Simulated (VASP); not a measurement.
Input of a VASP 6.6.1 run:

Contents of INCAR:

```
ALGO = Normal
EDIFF = 1E-7
ENCUT = 520
GGA = PE
ISIF = 2
ISMEAR = 0
LASPH = T
LCHARG = F
LREAL = F
LWAVE = F
NBANDS = 30
NELM = 60
PREC = Accurate
SIGMA = 0.1
```

File KPOINTS:

```
k-points
0
Gamma
  4 4 2
```

Contents of POSCAR:

```
As
1.0
   -2.9118092386      2.8792926330      2.8986504072
    2.9104407691     -2.8876075069      2.9063441660
    5.8206871365      5.7672304271     -0.0099934700
As
8
Direct
    0.0329715775      0.0377717724      0.0358476204
    0.5326647598      0.5373037301      0.5357340279
    0.2873321303      0.7836699120      0.2136344061
    0.7870269847      0.2832865849      0.7137317002
    0.7513797578      0.1785618596      0.2493452763
    0.2511089745      0.6782053168      0.7491953904
    0.4288988153      0.5007966212      1.0012111015
    0.9286169999      0.0004042029      0.5013004773
```

Potentials or basis: VASP PAW PBE potentials, release 64 (As).

Command:

```sh
$ cat potpaw_PBE.64/As/POTCAR > POTCAR
$ mpirun -np 1 vasp_std > vasp.out
```

Question: Estimate the band gap on the k mesh.

Answer: 1.09 eV.

Question: Estimate the pressure.

Answer: 0.2 GPa.

Forces in eV/Å, atoms in the order of the input:
```
As  -0.022 -0.011 -0.049
As  -0.021 -0.008 -0.049
As   0.023  0.016 -0.046
As   0.021  0.013 -0.047
As   0.020 -0.012  0.045
As   0.022 -0.012  0.048
As  -0.022  0.008  0.048
As  -0.022  0.007  0.050
```

A k mesh can miss the band edges.

Cost: the PBE single point behind this (8 atoms in its input) took 72 s (wall time) on one MPI rank of AMD EPYC 9R45 (Zen 5). The host was shared with other jobs, which can slow a run.
